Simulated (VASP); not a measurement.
Write the native input for VASP 6.6.1 that does the following.

```
Task                               : single point
Functional                         : PBE-based global hybrid with 35 % exact exchange
Potentials or basis                : VASP PAW PBE potentials, release 64 (B, P, Al)
Cutoff                             : 420 eV
k mesh                             : 4 × 4 × 2
Occupations                        : gaussian, width 0.01 eV
Spin                               : no spin polarisation
Dipole correction                  : no
Grid for exact exchange (PRECFOCK) : Normal
Share of exact exchange            : 0.35
Further INCAR settings             : ALGO = Normal; EDIFF = 1e-06; NBANDS = 16
```

Crystal: AlBP2.

```
B P Al
1.0
     3.49211    0.00000    0.00000
     0.00000    3.49211    0.00000
     0.00000    0.00000    5.21358
B P Al
1 2 1
Direct
  0.00000 0.00000 0.00000
  0.00000 0.50000 0.20914
  0.50000 0.00000 0.79086
  0.50000 0.50000 0.50000
```

The input as run:

POSCAR

```
AlBP2
1.0
    3.4921110836      0.0000000000      0.0000000000
    0.0000000000      3.4921110836      0.0000000000
    0.0000000000      0.0000000000      5.2135754173
B P Al
1 2 1
Direct
    0.0000000000      0.0000000000      0.0000000000
    0.0000000000      0.5000000000      0.2091361165
    0.5000000000      0.0000000000      0.7908638835
    0.5000000000      0.5000000000      0.5000000000
```

INCAR.step1

```
PREC     = Accurate       # precision mode
ENCUT    = 420            # plane-wave cutoff, eV
EDIFF    = 1E-5           # SCF threshold, eV
ISMEAR   = 0              # smearing method
SIGMA    = 0.01           # smearing width, eV
LREAL    = False          # projectors in reciprocal space
LASPH    = True           # aspherical terms in the spheres
NELM     = 120            # most SCF steps
ALGO     = Normal         # electronic algorithm
ISIF     = 2              # what is computed and relaxed
LWAVE    = True           # write WAVECAR
LCHARG   = False          # write CHGCAR
NBANDS   = 16             # bands
GGA      = PE             # functional
GGA_COMPAT= False
```

INCAR.step2

```
PREC     = Accurate       # precision mode
ENCUT    = 420            # plane-wave cutoff, eV
EDIFF    = 1E-6           # SCF threshold, eV
ISMEAR   = 0              # smearing method
SIGMA    = 0.01           # smearing width, eV
LREAL    = False          # projectors in reciprocal space
LASPH    = True           # aspherical terms in the spheres
NELM     = 120            # most SCF steps
ALGO     = Normal         # electronic algorithm
ISIF     = 2              # what is computed and relaxed
LWAVE    = False          # write WAVECAR
LCHARG   = False          # write CHGCAR
GGA      = PE             # functional
LHFCALC  = True           # exact exchange
AEXX     = 0.35           # exact-exchange fraction
PRECFOCK = Normal       
NBANDS   = 16             # bands
ISTART   = 1            
GGA_COMPAT= False
```

KPOINTS

```
regular mesh
0
Gamma
  4 4 2
```

Potentials or basis: VASP PAW PBE potentials, release 64 (B, P, Al).

Launch:

```sh
$ cat potpaw_PBE.64/B/POTCAR potpaw_PBE.64/P/POTCAR potpaw_PBE.64/Al/POTCAR > POTCAR
$ cp INCAR.step1 INCAR
$ mpirun -np 1 vasp_std > vasp.out
$ cp INCAR.step2 INCAR
$ mpirun -np 1 vasp_std > vasp.out
```

Results of the run:

| Item | Value |
| --- | --- |
| Pressure | -1.8 GPa |
| Largest force | 0.097 eV/Å |
| Band gap on the k mesh | 2.91 eV |

Caveat: the k points lie up to 0.60 Å⁻¹ apart; the PAW data sets were made with another functional, which shifts forces and pressure a little.

Run time: 5 min on 1 thread of Intel Xeon 8481C, on a shared host, peak memory 0.16 GiB.
